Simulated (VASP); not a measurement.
Wanted: the native input for a VASP 6.6.1 run.

- Task: single point
- Functional: PBE
- Potentials or basis: VASP PAW PBE potentials, release 64 (P, Ga_d, As)
- Cutoff: 520 eV
- k mesh: 6 × 6 × 4
- Occupations: gaussian, width 0.01 eV
- Spin: no spin polarisation
- Dipole correction: no
- Further INCAR settings: ALGO = Normal; EDIFF = 1e-06; NBANDS = 26

The structure of Ga2AsP lies in POSCAR:

```
Ga2AsP
1.0
    3.9381769699      0.0000000000      0.0000000000
    0.0000000000      3.9381769699      0.0000000000
    0.0000000000      0.0000000000      5.5603798377
P Ga As
1 2 1
Direct
    0.0000000000      0.0000000000      0.0000000000
    0.0000000000      0.5000000000      0.7590371077
    0.5000000000      0.0000000000      0.2409628923
    0.5000000000      0.5000000000      0.5000000000
```

These files were run (other wordings do the same):

INCAR

```
PREC = Accurate
ENCUT = 520
EDIFF = 1E-6
ISMEAR = 0
SIGMA = 0.01
LREAL = F
LASPH = T
NELM = 60
ALGO = Normal
ISIF = 2
LWAVE = F
LCHARG = F
GGA = PE
NBANDS = 26
```

KPOINTS

```
Automatic mesh
0
Gamma
  6 6 4
```

Potentials or basis: VASP PAW PBE potentials, release 64 (P, Ga_d, As).

Command:

```bash
$ cat potpaw_PBE.64/P/POTCAR potpaw_PBE.64/Ga_d/POTCAR potpaw_PBE.64/As/POTCAR > POTCAR
$ mpirun -np 1 vasp_std > vasp.out
```

It gave:

```json
{
  "Pressure": "2.3 GPa",
  "Largest force": "0.028 eV/Å",
  "Band gap on the k mesh": "1.04 eV"
}
```

Run time: 63 s on 1 thread of Intel(R) Xeon(R) 6975P-C (Granite Rapids) (shared host), peak memory 0.22 GiB.
